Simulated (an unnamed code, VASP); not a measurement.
FeCo in VASP and in the unnamed code

INCAR

```
SYSTEM = FeCo
PREC = Accurate ; ENCUT = 600
EDIFF = 1E-7 ; ISMEAR = 0
SIGMA = 0.1 ; LREAL = .False.
LASPH = .True. ; NELM = 200
ALGO = Normal ; ISIF = 3
LWAVE = .False. ; LCHARG = .False.
ISPIN = 2 ; MAGMOM = 3.18 2.08
LORBIT = 11 ; LMAXMIX = 4
GGA = PE ; IBRION = 2
NSW = 100 ; EDIFFG = -0.01
GGA_COMPAT = .False. ; NELMIN = 4
```

File KPOINTS:

```
regular mesh
0
Gamma
  20 20 20
  0 0 0
```

Contents of POSCAR:

```
FeCo
1.0
    2.8502797039      0.0000000000      0.0000000000
    0.0000000000      2.8502797039      0.0000000000
    0.0000000000      0.0000000000      2.8502797039
Fe Co
1 1
Direct
    0.5000000000      0.5000000000      0.5000000000
    0.0000000000      0.0000000000      0.0000000000
```

Input for the unnamed code:

```yaml
crystal:
  lattice:
    - [2.8502797039, 0.0, 0.0]
    - [0.0, 2.8502797039, 0.0]
    - [0.0, 0.0, 2.8502797039]
  atoms:
    - { symbol: Fe, position: [0.5, 0.5, 0.5], spin: 3.18 }
    - { symbol: Co, position: [0.0, 0.0, 0.0], spin: 2.08 }
basis:
  ecutwfc: 420
kpoints:
  mp_grid: { grid: [20, 20, 20] }
hamiltonian:
  xc: pbe
scf:
  occupations: { method: gaussian, width: 0.1 }
output:
  forces: true
  stress: true
  eigenvalues: true
  populations: true
  write_density: true
  write_potential: true
  elf: true
  volumetric_format: npy
magnetization:
  spin_polarized: true
relax:
  adjacent_minimum: "off"
  f_tol: 0.01
  max_steps: 80
  cell: { stress_tol: 0.05 }
```

Alike in both runs: task relaxation of cell and atoms; functional PBE; k mesh 20 × 20 × 20; occupations gaussian, width 0.1 eV; collinear spin.

|  | VASP | unnamed code |
| --- | --- | --- |
| version | VASP 6.6.1 | unnamed code |
| potentials or method | VASP PAW PBE potentials, release 64 (Fe, Co) | scalar-relativistic, plane waves, PAW |
| plane-wave cutoff (eV) | 600 | 420 |
| valence electrons in the cell | 17 | 33 |

VASP gave:

| Property | Result |
| --- | --- |
| gap on the k mesh at the Fermi level, each at its own relaxed structure (eV) | none |
| net moment per atom (μB) | 2.25 |
| size of the moment on the site where the two differ most (μB) | 1.76 |
| relaxed volume (Å³/atom) | 11.47 |
| relaxed length of the cell vector where the two differ most in proportion (Å) | 2.842 |

Problem. Estimate the unnamed code's values.

Solution. gap on the k mesh at the Fermi level, each at its own relaxed structure (eV): none; net moment per atom (μB): 2.26; size of the moment on the site where the two differ most (μB): 1.83; relaxed volume (Å³/atom): 11.51; relaxed length of the cell vector where the two differ most in proportion (Å): 2.845.

Site moments also hang on the region over which each program counts them. A gap of «none» marks a metal or a gap that the smearing closes. VASP's potentials hold 17 valence electrons a cell and the unnamed code's 33, so a difference there can come from the potentials and not from the codes.

How long it took:

|  | VASP | unnamed code |
| --- | --- | --- |
| wall time | not given | 186 s |
| run on | 1 core | 1 thread |
| processor | AMD EPYC 7R13 (Zen 3) | AMD EPYC (Zen 3) |
| launch command | `mpirun -np 1 vasp_std > vasp.out` | `dft run input.yaml --threads 1 --pin off --max-ram 2560MiB --backend cpu --events-out ev --progress --plain --runs-dir out` |

Each run was timed once on a host shared with other jobs, which can slow it. The unnamed code's time covers its whole relaxation, of 4 steps. The unnamed code was a development build. These times show the scale of the cost.
